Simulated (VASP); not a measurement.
# ScAl3 (Pm-3m) in VASP: a series of runs

ScAl3 is run at these levels: PBE; tasks: relaxation of cell and atoms, single point.

Everything below comes from runs of VASP 6.6.1. Logs are shortened: lines on timing, memory, paths and dates and some standing lists are left out, and cuts for length are marked.

**1. The cell of the first run**

It takes space group Pm-3m (No. 221, cubic). The conventional cell has a = 4.122 Å, b = 4.122 Å, c = 4.122 Å, α = 90.00°, β = 90.00°, γ = 90.00°. Sc (site symmetry m-3m) has 12 Al at 2.91 Å within 3.8 Å. Al (site symmetry 4/mmm) has 4 Sc at 2.91 Å and 8 Al at 2.91 Å within 3.8 Å.

**2. Relaxation of cell and atoms, PBE**

INCAR reads:

```
PREC = Accurate
ENCUT = 500
EDIFF = 1E-7
ISMEAR = 0
SIGMA = 0.1
LREAL = F
LASPH = T
NELM = 120
ALGO = Normal
ISIF = 3
LWAVE = F
LCHARG = F
GGA = PE
IBRION = 2
NSW = 50
EDIFFG = -0.003
GGA_COMPAT = F
NELMIN = 4
```

KPOINTS reads:

```
regular mesh
0
Gamma
  10 10 10
```

POSCAR reads:

```
ScAl3
1.0
    4.1217519178      0.0000000000      0.0000000000
    0.0000000000      4.1217519178      0.0000000000
    0.0000000000      0.0000000000      4.1217519178
Sc Al
1 3
Direct
    0.0000000000      0.0000000000      0.0000000000
    0.5000000000      0.0000000000      0.5000000000
    0.0000000000      0.5000000000      0.5000000000
    0.5000000000      0.5000000000      0.0000000000
```

Potentials or basis: VASP PAW PBE potentials, release 64 (Sc_sv, Al).

Started as:

```
$ cat potpaw_PBE.64/Sc_sv/POTCAR potpaw_PBE.64/Al/POTCAR > POTCAR
$ mpirun -np 1 vasp_std > vasp.out
```

OUTCAR:

```text
PREC = Accurate
   ENCUT = 500
   EDIFF = 1E-7
   ISMEAR = 0
   LREAL = F
   LASPH = T
   NELM = 120
   ISIF = 3
   GGA = PE
   IBRION = 2
   NSW = 50
   EDIFFG = -0.003
   NELMIN = 4

 ion  position               nearest neighbor table
   1  0.000  0.000  0.000-   2 2.91   3 2.91   4 2.91   2 2.91   3 2.91   3 2.91   4 2.91   3 2.91
                             2 2.91   4 2.91   2 2.91   4 2.91
   2  0.500  0.000  0.500-   1 2.91   3 2.91   4 2.91   1 2.91   4 2.91   3 2.91   4 2.91   4 2.91
                             1 2.91   3 2.91   1 2.91   3 2.91
   3  0.000  0.500  0.500-   1 2.91   2 2.91   4 2.91   1 2.91   4 2.91   1 2.91   2 2.91   1 2.91
                             2 2.91   4 2.91   4 2.91   2 2.91
   4  0.500  0.500  0.000-   1 2.91   2 2.91   3 2.91   2 2.91   3 2.91   1 2.91   2 2.91   2 2.91
                             1 2.91   3 2.91   3 2.91   1 2.91

  LATTYP: Found a simple cubic cell.
 ALAT       =     4.1217519178

  Lattice vectors:

 A1 = (   4.1217519178,   0.0000000000,   0.0000000000)
 A2 = (   0.0000000000,   4.1217519178,   0.0000000000)
 A3 = (   0.0000000000,   0.0000000000,   4.1217519178)

Analysis of symmetry for initial positions (statically):
=====================================================================
 Subroutine PRICEL returns:
 Original cell was already a primitive cell.

 Routine SETGRP: Setting up the symmetry group for a
 simple cubic supercell.

 Subroutine GETGRP returns: Found 48 space group operations
 (whereof 48 operations were pure point group operations)
 out of a pool of 48 trial point group operations.

The static configuration has the point symmetry O_h .

Analysis of symmetry for dynamics (positions and initial velocities):
=====================================================================
 Subroutine PRICEL returns:
 Original cell was already a primitive cell.

 Routine SETGRP: Setting up the symmetry group for a
 simple cubic supercell.

 Subroutine GETGRP returns: Found 48 space group operations
 (whereof 48 operations were pure point group operations)
 out of a pool of 48 trial point group operations.

The dynamic configuration has the point symmetry O_h .

 Subroutine INISYM returns: Found 48 space group operations
 (whereof 48 operations are pure point group operations),
 and found     1 'primitive' translations

----------------------------------------------------------------------------------------

                                     Primitive cell

  volume of cell :      70.0238

  direct lattice vectors                    reciprocal lattice vectors
     4.121751918  0.000000000  0.000000000     0.242615281  0.000000000  0.000000000
     0.000000000  4.121751918  0.000000000     0.000000000  0.242615281  0.000000000
     0.000000000  0.000000000  4.121751918     0.000000000  0.000000000  0.242615281

  length of vectors
     4.121751918  4.121751918  4.121751918     0.242615281  0.242615281  0.242615281

  position of ions in fractional coordinates (direct lattice)
     0.000000000  0.000000000  0.000000000
     0.500000000  0.000000000  0.500000000
     0.000000000  0.500000000  0.500000000
     0.500000000  0.500000000  0.000000000

  ion indices of the primitive-cell ions
   primitive index   ion index
                 1           1
                 2           2
                 3           3
                 4           4

----------------------------------------------------------------------------------------

 KPOINTS: regular mesh

Automatic generation of k-mesh.
 Grid dimensions read from file:
 generate k-points for:   10   10   10

 Generating k-lattice:

  Cartesian coordinates                     Fractional coordinates (reciprocal lattice)
     0.024261528  0.000000000  0.000000000     0.100000000  0.000000000  0.000000000
     0.000000000  0.024261528  0.000000000     0.000000000  0.100000000  0.000000000
     0.000000000  0.000000000  0.024261528     0.000000000  0.000000000  0.100000000

  Length of vectors
     0.024261528  0.024261528  0.024261528

  Shift w.r.t. Gamma in fractional coordinates (k-lattice)
     0.000000000  0.000000000  0.000000000

 Subroutine IBZKPT returns following result:
 ===========================================

 Found     56 irreducible k-points:

 Following reciprocal coordinates:
            Coordinates               Weight
  0.000000  0.000000  0.000000      1.000000
  0.100000  0.000000  0.000000      6.000000
  0.200000  0.000000  0.000000      6.000000
  0.300000  0.000000  0.000000      6.000000
  0.400000  0.000000  0.000000      6.000000
  0.500000  0.000000  0.000000      3.000000
[... 16 lines left out ...]
  0.200000  0.100000  0.100000     24.000000
  0.300000  0.100000  0.100000     24.000000
 [... further k-points ...]
   k-points           NKPTS =     56   k-points in BZ     NKDIM =     56   number of bands    NBANDS=     14
   number of dos      NEDOS =    301   number of ions     NIONS =      4
   total plane-waves  NPLWV =  27000
   dimension x,y,z NGX =    30 NGY =   30 NGZ =   30
   dimension x,y,z NGXF=    60 NGYF=   60 NGZF=   60
   ions per type =               1   3
   NGX,Y,Z   is equivalent  to a cutoff of  12.10, 12.10, 12.10 a.u.
   NGXF,Y,Z  is equivalent  to a cutoff of  24.20, 24.20, 24.20 a.u.
 SYSTEM =  unknown system
   PREC   = accura    normal or accurate (medium, high low for compatibility)
   ISTART =      0    job   : 0-new  1-cont  2-samecut
   ICHARG =      2    charge: 1-file 2-atom 10-const
   ISPIN  =      1    spin polarized calculation?
   LNONCOLLINEAR =      F non collinear calculations
   LSORBIT =      F    spin-orbit coupling
   LASPH  =      T    aspherical Exc in radial PAW
   ENCUT  =  500.0 eV  36.75 Ry    6.06 a.u.   7.51  7.51  7.51*2*pi/ulx,y,z
   NELM   =    120;   NELMIN=  4; NELMDL= -5     # of ELM steps
   EDIFF  = 0.1E-06   stopping-criterion for ELM
   LREAL  =      F    real-space projection
   EDIFFG = -.3E-02   stopping-criterion for IOM
   NSW    =     50    number of steps for IOM
   IBRION =      2    ionic relax: 0-MD 1-quasi-New 2-CG
   NFREE  =      1    steps in history (QN), initial steepest desc. (CG)
   ISIF   =      3    stress and relaxation
   ISYM   =      2    0-nonsym 1-usesym 2-fastsym
   POTIM  = 0.5000    time-step for ionic-motion
   TEBEG  =    0.0;   TEEND  =   0.0 temperature during run
   PSTRESS=    0.0 pullay stress
   NELECT =      20.0000    total number of electrons
   NUPDOWN=      -1.0000    fix difference up-down
   EMIN   =  10.00;   EMAX   =-10.00  energy-range for DOS
   EFERMI =   0.00;   METHOD = LEGACY
   ISMEAR =     0;   SIGMA  =   0.10  broadening in eV -4-tet -1-fermi 0-gaus
   EFERMI_NEDOS =   21; number of points for ismear=-14 and -15
   IALGO  =     38    algorithm
   IMIX   =      4    mixing-type and parameters
     AMIX     =   0.40;   BMIX     =  1.00
     AMIX_MAG =   1.60;   BMIX_MAG =  1.00
  volume/ion in A,a.u.               =      17.51       118.14
  Fermi-wavevector in a.u.,A,eV,Ry     =   1.078126  2.037363 15.814818  1.162356
  Thomas-Fermi vector in A             =   2.214057
   LORBIT       =      0    0 simple, 1 ext, 2 COOP (PROOUT), +10 PAW based schemes
   GGA     = PE    functional components
   LHFCALC =     F    Hartree Fock is set to
   AEXX    =    0.0000 exact exchange contribution
   IVDW    =     0    specifies the selected vdW correction
   LEPSILON=     F    determine dielectric tensor
   LRPA    =     F    only Hartree local field effects (RPA)
 conjugate gradient relaxation of ions
 non-spin polarized calculation
 Gauss-broadening in eV      SIGMA  =   0.10
  energy-cutoff  :      500.00
  volume of cell :       70.02
 maximum number of plane-waves:      1806
   NGX = 15   NGY = 15   NGZ = 15

--------------------------------------- Ionic step        1  -------------------------------------------

 number of electron      19.9999996 magnetization

 Free energy of the ion-electron system (eV)
  ---------------------------------------------------
  ext. energy  EPLUGINS =         0.00000000
  ---------------------------------------------------
  free energy    TOTEN  =       -19.29800894 eV

  energy without entropy =      -19.29138175  energy(sigma->0) =      -19.29469535

------------------------ aborting loop because EDIFF is reached ----------------------------------------

  FORCE on cell =-STRESS in cart. coord.  units (eV):
  Direction    XX          YY          ZZ          XY          YZ          ZX
  --------------------------------------------------------------------------------------
  -------------------------------------------------------------------------------------
  Total       -0.4337594     -0.4337594     -0.4337594     -0.0000000     -0.0000000      0.0000000
  in kB       -9.9246213     -9.9246213     -9.9246213     -0.0000000     -0.0000000      0.0000000
  external PRESSURE =      -9.9246213 kB  Pullay stress =       0.0000000 kB
[... 61 lines left out ...]
  energy  without entropy=      -19.2941507501  energy(sigma->0) =      -19.29722833

--------------------------------------- Ionic step        3  -------------------------------------------

 number of electron      19.9999995 magnetization

 Free energy of the ion-electron system (eV)
  ---------------------------------------------------
  ext. energy  EPLUGINS =         0.00000000
  ---------------------------------------------------
  free energy    TOTEN  =       -19.30059495 eV

  energy without entropy =      -19.29432635  energy(sigma->0) =      -19.29746065

 E-fermi :   7.1729     XC(G=0): -10.3665

 val. band max:        7.1169884207   @ k =   0.5000   0.1000   0.1000
 cond. band min:       7.1904832344   @ k =   0.3000   0.0000   0.0000
 fundamental gap:      0.0734948138
 Fermi energy:         7.1729384685

 k-point     1 :       0.0000    0.0000    0.0000
  band No.  band energies     occupation
      1     -41.8587      2.00000
      2     -20.5571      2.00000
      3     -20.5571      2.00000
      4     -20.5571      2.00000
      5      -2.8067      2.00000
      6       4.5518      2.00000
      7       4.5518      2.00000
      8       5.3481      2.00000
      9       5.3481      2.00000
     10       5.3481      2.00000
     11       8.4223      0.00000
     12       8.4577      0.00000
     13       8.4577      0.00000
     14       8.4577      0.00000
[... 375 lines left out ...]
 k-point    24 :       0.3000    0.1000    0.1000
  band No.  band energies     occupation
      1     -41.8577      2.00000
      2     -20.5763      2.00000
      3     -20.5582      2.00000
      4     -20.5579      2.00000
      5      -1.8312      2.00000
      6       1.6471      2.00000
      7       4.2260      2.00000
      8       4.8289      2.00000
      9       6.0028      2.00000
     10       7.3876      0.00240
     11       7.8001      0.00000
     12       8.1420      0.00000
     13       9.0947      0.00000
     14       9.7244      0.00000

 [... further k-points ...]

------------------------ aborting loop because EDIFF is reached ----------------------------------------

  FORCE on cell =-STRESS in cart. coord.  units (eV):
  Direction    XX          YY          ZZ          XY          YZ          ZX
  --------------------------------------------------------------------------------------
  -------------------------------------------------------------------------------------
  Total        0.0007103      0.0007103      0.0007103      0.0000000      0.0000000     -0.0000000
  in kB        0.0164444      0.0164444      0.0164444      0.0000000      0.0000000     -0.0000000
  external PRESSURE =       0.0164444 kB  Pullay stress =       0.0000000 kB
[... 19 lines left out ...]
  FREE ENERGIE OF THE ION-ELECTRON SYSTEM (eV)
  ---------------------------------------------------
  free  energy   TOTEN  =       -19.3005949497 eV

  energy  without entropy=      -19.2943263495  energy(sigma->0) =      -19.29746065

 reached required accuracy - stopping structural energy minimisation
```

Run time: 98 s. Hardware: 1 thread of Intel Xeon 8481C, shared host; peak memory 0.2 GiB.

What came out:

```
Free energy                           : -19.3006 eV
Relaxed volume                        : 17.30 Å³/atom
Relaxed cell                          : a = 4.106 Å, b = 4.106 Å, c = 4.106 Å, α = 90.00°, β = 90.00°, γ = 90.00°
Space group after relaxing (to 0.1 Å) : Pm-3m (No. 221)
Energy gained by relaxing             : 0.6 meV/atom
Ionic steps                           : 3
Pressure after relaxing               : 0.0 GPa
Band gap on the k mesh                : zero (bands 10 and 11 overlap by 3.74 eV)
```

The path:
| step | energy change (eV) | largest force (eV/Å) | pressure (GPa) | volume (Å³) |
| --- | --- | --- | --- | --- |
| 1 | 0.0000 | 0.0000 | -0.99 | 70.02 |
| 2 | -0.0023 | 0.0000 | 0.35 | 68.93 |
| 3 | -0.0026 | 0.0000 | 0.00 | 69.20 |

Final structure:
```
CELL_PARAMETERS angstrom
4.10553 0.00000 0.00000
0.00000 4.10553 0.00000
0.00000 0.00000 4.10553
ATOMIC_POSITIONS crystal
Sc 0.00000 0.00000 0.00000
Al 0.50000 0.00000 0.50000
Al 0.00000 0.50000 0.50000
Al 0.50000 0.50000 0.00000
```

**3. Single point, PBE**

This run uses another cell than the first one, of 17.29 Å³/atom.

INCAR reads:

```
SYSTEM = ScAl3
ALGO = Normal ; EDIFF = 1E-6
ENCUT = 500 ; GGA = PE
GGA_COMPAT = .FALSE. ; ISIF = 2
ISMEAR = 0 ; LASPH = .TRUE.
LCHARG = .TRUE. ; LELF = .TRUE.
LREAL = .FALSE. ; LVHAR = .TRUE.
LWAVE = .FALSE. ; NBANDS = 18
NELM = 120 ; PREC = Accurate
SIGMA = 0.1
```

KPOINTS reads:

```
k-points
0
G
  10 10 10
  0 0 0
```

POSCAR reads:

```
ScAl3
1.0
    4.1049756468      0.0000000000      0.0000000000
    0.0000000000      4.1049756468      0.0000000000
    0.0000000000      0.0000000000      4.1049756468
Sc Al
1 3
Direct
    0.0000000000      0.0000000000      0.0000000000
    0.5000000000      0.0000000000      0.5000000000
    0.0000000000      0.5000000000      0.5000000000
    0.5000000000      0.5000000000      0.0000000000
```

Potentials or basis: VASP PAW PBE potentials, release 64 (Sc_sv, Al).

Started as:

```
$ cat potpaw_PBE.64/Sc_sv/POTCAR potpaw_PBE.64/Al/POTCAR > POTCAR
$ mpirun -np 1 vasp_std > vasp.out
```

It took 71 s on 1 thread of Intel Xeon (Emerald Rapids), shared host; peak memory 0.2 GiB.

Results (log left out):

* Free energy: -19.3004 eV
* Pressure: 0.0 GPa
* Band gap on the k mesh: zero (bands 10 and 11 overlap by 3.74 eV)

Levels at points of the mesh, in eV from the Fermi level:
```tsv
k point	band 7	band 8	band 9	band 10	band 11	band 12	band 13	band 14
(0.00, 0.00, 0.00)	-2.62	-1.83	-1.83	-1.83	1.25	1.29	1.29	1.29
(0.50, 0.00, 0.00)	-1.71	-1.71	-1.46	0.78	0.97	0.97	1.34	1.61
(0.50, 0.50, 0.00)	-5.63	-4.34	-0.54	-0.54	1.18	1.35	2.05	2.46
(0.50, 0.50, 0.50)	-4.79	-4.45	-2.96	-2.96	-2.96	0.92	2.57	2.57
```

**4. Single point, PBE (17.81 Å³/atom)**

This run uses another cell than the first one, of 17.81 Å³/atom.

INCAR reads:

```
SYSTEM = ScAl3
ALGO = Normal
EDIFF = 1E-6
ENCUT = 500
GGA = PE
GGA_COMPAT = .FALSE.
ISIF = 2
ISMEAR = 0
LASPH = .TRUE.
LCHARG = .FALSE.
LREAL = .FALSE.
LWAVE = .FALSE.
NBANDS = 18
NELM = 120
PREC = Accurate
SIGMA = 0.1
```

KPOINTS is that of step 3.

POSCAR reads:

```
ScAl3
1.0
    4.1456216134      0.0000000000      0.0000000000
    0.0000000000      4.1456216134      0.0000000000
    0.0000000000      0.0000000000      4.1456216134
Sc Al
1 3
Direct
    0.0000000000      0.0000000000      0.0000000000
    0.5000000000      0.0000000000      0.5000000000
    0.0000000000      0.5000000000      0.5000000000
    0.5000000000      0.5000000000      0.0000000000
```

Started as:

```
$ cat potpaw_PBE.64/Sc_sv/POTCAR potpaw_PBE.64/Al/POTCAR > POTCAR
$ mpirun -np 1 vasp_std > vasp.out
```

Wall time 81 s (1 thread of Intel Xeon (Emerald Rapids), shared host); peak memory 0.21 GiB.

The run converged. Its results:

- Free energy: -19.2853 eV
- Pressure: -2.4 GPa
- Band gap on the k mesh: zero (bands 10 and 11 overlap by 3.70 eV)

Levels at points of the mesh, in eV from the Fermi level:
```
           k point  band 6  band 7  band 8  band 9  band 10  band 11  band 12  band 13  band 14  band 15
(0.00, 0.00, 0.00)   -2.59   -2.59   -1.80   -1.80    -1.80     1.26     1.27     1.27     1.27     4.44
(0.50, 0.00, 0.00)   -7.20   -1.66   -1.66   -1.40     0.62     0.93     0.93     1.35     1.58     2.06
(0.50, 0.50, 0.00)   -5.58   -5.58   -4.27   -0.52    -0.52     1.18     1.32     1.99     2.39     3.28
(0.50, 0.50, 0.50)   -4.74   -4.74   -4.33   -2.92    -2.92    -2.92     0.85     2.50     2.50     3.81
```

**5. The runs side by side**

| task | cell | gap on the mesh (eV) | pressure (GPa) |
| --- | --- | --- | --- |
| relaxation of cell and atoms | relaxed from a = 4.122 Å, 4 atoms | none | 0.0 |
| single point | a = 4.105 Å, 4 atoms | none | 0.0 |
| single point | a = 4.146 Å, 4 atoms | none | -2.4 |

Alike in all rows: level PBE; potentials or basis VASP PAW PBE potentials, release 64 (Sc_sv, Al); no spin polarisation; k mesh 10 × 10 × 10; cutoff (eV) 500; smearing gaussian 0.1 eV.

Total energies depend on the potentials used, so only differences within one code and one set of settings carry meaning.

The gap in the log of VASP goes by the Fermi energy; the results here count the filled bands.